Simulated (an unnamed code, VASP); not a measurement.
# BN in VASP and in the unnamed code

```
B N
1.0
     0.00000    1.88635    1.88635
     1.88635    0.00000    1.88635
     1.78926    1.78926    0.09708
B N
1 1
Direct
  0.00000 0.00000 0.00000
  0.75000 0.75000 0.75000
```

Alike in both runs: task single point; functional LDA; k mesh 12 × 12 × 12; occupations gaussian, width 0.05 eV; no spin polarisation.

|  | VASP | unnamed code |
| --- | --- | --- |
| version | VASP 6.6.1 | unnamed code |
| potentials or method | VASP PAW LDA potentials, release 64 (B, N) | scalar-relativistic, plane waves, PAW |
| plane-wave cutoff (eV) | 600 | 520 |
| valence electrons in the cell | 8 | 8 |

|  | VASP | unnamed code | unnamed code less VASP |
| --- | --- | --- | --- |
| gap on the k mesh at the Fermi level (eV) | 4.08 | 4.09 | +0.009 |
| least direct gap on the mesh (eV) | 7.75 | 7.75 | +0.006 |
| pressure (GPa) | -23.2 | -23.9 | -0.65 |
| traceless stress, the component that is largest in VASP (GPa) | 21.98 | 21.83 | -0.154 |
| rms of the force components (eV/Å) | 0.149 | 0.136 | -0.0133 |

The unnamed code warns that its potentials were made for another functional, while VASP's fit it. LDA's correlation is that of Perdew and Zunger in VASP and of Perdew and Wang (1992) in the unnamed code. Atom by atom the forces differ by 0.013 eV/Å (rms over components).

Run times:

|  | VASP | unnamed code |
| --- | --- | --- |
| wall time | not given | 5.9 s |
| run on | 1 core | 1 thread |
| processor | Intel Xeon Platinum 8375C (Ice Lake) | Arm Neoverse N1 |
| launch command | `mpirun -np 1 vasp_std > vasp.out` | `dft run input.yaml --threads 1 --pin off --max-ram 2048MiB --backend cpu --events-out ev --progress --plain --runs-dir out` |

Each run was timed once on a shared host, so it is rough. A run may also have computed things that aren't shown. The unnamed code was a development build.
